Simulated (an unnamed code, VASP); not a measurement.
# TaNb3F2 in VASP and in the unnamed code

INCAR

```
  ALGO = Normal
  EDIFF = 1E-6
  EDIFFG = -0.04
  ENCUT = 600
  GGA = PE
  IBRION = 2
  ISIF = 3
  ISMEAR = 0
  LASPH = T
  LCHARG = F
  LREAL = F
  LWAVE = F
  NELM = 60
  NSW = 90
  PREC = Accurate
  SIGMA = 0.1
```

The input KPOINTS:

```
k-points
0
Gamma
  6 6 6
```

Contents of POSCAR:

```
TaNb3F2
1.0
    2.6207755400      1.5131054700      3.8298234200
   -2.6207755400      1.5131054700      3.8298234200
    0.0000000000     -3.0262109300      3.8298234200
Ta Nb F
1 3 2
Direct
    0.0000000000      0.0000000000      0.0000000000
    0.0000000000      0.5000000000      0.0000000000
    0.5000000000      0.0000000000      0.0000000000
    0.0000000000      0.0000000000      0.5000000000
    0.6285859900      0.6285859900      0.6285859900
    0.3714140100      0.3714140100      0.3714140100
```

Input for the unnamed code:

```yaml
crystal:
  lattice:
    - [2.62077554, 1.51310547, 3.82982342]
    - [-2.62077554, 1.51310547, 3.82982342]
    - [0.0, -3.02621093, 3.82982342]
  atoms:
    - { symbol: Ta, position: [0.0, 0.0, 0.0] }
    - { symbol: Nb, position: [0.0, 0.5, 0.0] }
    - { symbol: Nb, position: [0.5, 0.0, 0.0] }
    - { symbol: Nb, position: [0.0, 0.0, 0.5] }
    - { symbol: F, position: [0.62858599, 0.62858599, 0.62858599] }
    - { symbol: F, position: [0.37141401, 0.37141401, 0.37141401] }
basis:
  ecutwfc: 420
kpoints:
  mp_grid: { grid: [6, 6, 6] }
hamiltonian:
  xc: pbe
scf:
  occupations: { method: gaussian, width: 0.1 }
  lower_state_search: "off"
output:
  forces: true
  stress: true
  eigenvalues: true
relax:
  adjacent_minimum: "off"
  f_tol: 0.04
  max_steps: 70
  cell: { stress_tol: 0.4 }
```

Change from the starting cell: species swapped into the Y2AlCo3 type (R-3m, No. 166).

Alike in both runs: task relaxation of cell and atoms; functional PBE; k mesh 6 × 6 × 6; occupations gaussian, width 0.1 eV; no spin polarisation.

|  | VASP | unnamed code |
| --- | --- | --- |
| version | VASP 6.6.1 | unnamed code |
| potentials or method | VASP PAW PBE potentials, release 64 (Ta_pv, Nb_sv, F) | scalar-relativistic, plane waves, PAW |
| plane-wave cutoff (eV) | 600 | 420 |
| valence electrons in the cell | 64 | 66 |

```tsv
	VASP	unnamed code	unnamed code less VASP
gap on the k mesh at the Fermi level, each at its own relaxed structure (eV)	none	none	-
relaxed volume (Å³/atom)	20.79	20.94	+0.141
relaxed length of the cell vector where the two differ most in proportion (Å)	5.436	5.448	+0.0123
```

A gap of «none» marks a metal or a gap that the smearing closes. VASP's potentials hold 64 valence electrons a cell and the unnamed code's 66, so a difference there can come from the potentials and not from the codes.

Neither program's run includes spin-orbit coupling. Noted on VASP's run: the volume moved by over 15 %.

How long it took:

- unnamed code: 139 s of wall time on 1 thread of an Intel Xeon at 2.7 GHz, started by `dft run input.yaml --threads 1 --pin off --max-ram 2560MiB --backend cpu --events-out ev --progress --plain --runs-dir out`.

Each time is that of a single run on a shared host, so it is rough. The unnamed code's time covers its whole relaxation, of 13 steps. The unnamed code was a development build. These times show the scale of the cost.
